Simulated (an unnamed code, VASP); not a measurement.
## ZrO2 in VASP and in the unnamed code

```xyz
12
Lattice="5.2600 0.0000 0.0000 0.0000 5.0680 0.0000 0.0000 0.0000 5.0770" Properties=species:S:1:pos:R:3 pbc="T T T"
Zr    5.0969    3.7145    3.8257
Zr    0.1631    1.3535    1.2872
Zr    2.4669    1.3535    3.8257
Zr    2.7931    3.7145    1.2872
O     3.3216    4.7067    4.5155
O     1.9384    0.3613    1.9770
O     0.6916    0.3613    4.5155
O     4.5684    4.7067    1.9770
O     4.0353    2.3362    0.0054
O     1.2247    2.7318    2.5439
O     1.4053    2.7318    0.0054
O     3.8547    2.3362    2.5439
```

Alike in both runs: task electric field gradients; functional PBEsol; k mesh 4 × 4 × 4; occupations fermi-dirac, width 0.02 eV; no spin polarisation.

```csv
,VASP,unnamed code
version,VASP 6.6.1,unnamed code
potentials or method,"VASP PAW PBE potentials, release 64 (Zr_sv, O)","plane-wave PAW, scalar-relativistic"
plane-wave cutoff (eV),520,420
valence electrons in the cell,96,96
```

```tsv
	VASP	unnamed code	unnamed code less VASP
gap on the k mesh at the Fermi level (eV)	3.84	3.85	+0.008
pressure (GPa)	-1.1	-1.5	-0.41
traceless stress, the component that is largest in VASP (GPa)	-0.39	-0.47	-0.075
rms of the force components (eV/Å)	0.031	0.029	-0.0023
size of Vzz on the site where it differs most (V/Å²)	22.8	24.7	+1.97
```

VASP's potentials were made for PBE, not for PBEsol, and the unnamed code warns of the same on its side. Atom by atom the forces differ by 0.008 eV/Å (rms over components). With one functional, cell and mesh, what is left measures potentials, basis and numerics.

Time and hardware:

|  | VASP | unnamed code |
| --- | --- | --- |
| wall time | not given | 20 s |
| run on | 1 core | 1 thread |
| processor | virtual AMD Turin | Intel Xeon Platinum 8259CL (Skylake/Cascade Lake) |
| launch command | `mpirun -np 1 vasp_std > vasp.out` | `dft run input.yaml --threads 1 --pin off --max-ram 3072MiB --backend cpu --events-out ev --progress --plain --runs-dir out` |

Each time is that of a single run on a shared host, so it is rough. A time includes anything else that the run computed. The unnamed code was a development build. These times show the scale of the cost.
